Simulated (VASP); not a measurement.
Ge: single point with PBE

The system is Ge.

```
CELL_PARAMETERS angstrom
4.07404 0.00000 0.00000
-2.03702 3.52822 0.00000
0.00000 0.00000 19.89061
ATOMIC_POSITIONS crystal
Ge 0.00000 0.00000 0.18707
Ge 0.00000 0.00000 0.68707
Ge 0.00000 0.00000 0.31293
Ge 0.00000 0.00000 0.81293
Ge 0.33333 0.66667 0.52069
Ge 0.66667 0.33333 0.02069
Ge 0.33333 0.66667 0.97931
Ge 0.66667 0.33333 0.47931
Ge 0.33333 0.66667 0.64565
Ge 0.66667 0.33333 0.14565
Ge 0.33333 0.66667 0.85435
Ge 0.66667 0.33333 0.35435
```

The cell was generated, and may not be a known phase.

```
Program             : VASP 6.6.1
Task                : single point
Functional          : PBE
Potentials or basis : VASP PAW PBE potentials, release 64 (Ge_d)
Cutoff              : 520 eV
k mesh              : 6 × 6 × 1
Occupations         : gaussian, width 0.1 eV
Spin                : no spin polarisation
```

The pressure is 0.2 GPa, the largest force is 0.010 eV/Å and the band gap on the k mesh is 0.05 eV.

Forces in eV/Å, atoms in the order of the input:
```
Ge   0.000  0.000 -0.010
Ge   0.000  0.000 -0.010
Ge   0.000  0.000  0.010
Ge   0.000  0.000  0.010
Ge   0.000  0.000 -0.006
Ge   0.000  0.000 -0.006
Ge   0.000  0.000  0.006
Ge   0.000  0.000  0.006
Ge   0.000  0.000 -0.008
Ge   0.000  0.000 -0.008
Ge   0.000  0.000  0.008
Ge   0.000  0.000  0.008
```

Levels at points of the mesh, in eV from the valence-band top:
| k point | band 82 | band 83 | band 84 | band 85 | band 86 | band 87 |
| --- | --- | --- | --- | --- | --- | --- |
| (0.00, 0.00, 0.00) | -0.37 | -0.09 | 0.00 | 0.05 | 0.05 | 0.12 |
| (0.50, 0.00, 0.00) | -1.84 | -1.71 | -1.31 | 0.43 | 0.56 | 0.86 |

Wall time 6 min on 1 thread of AMD EPYC 7R43 64-Core Processor (Zen 3), on a shared host, peak memory 0.37 GiB.

A k mesh can miss the band edges.
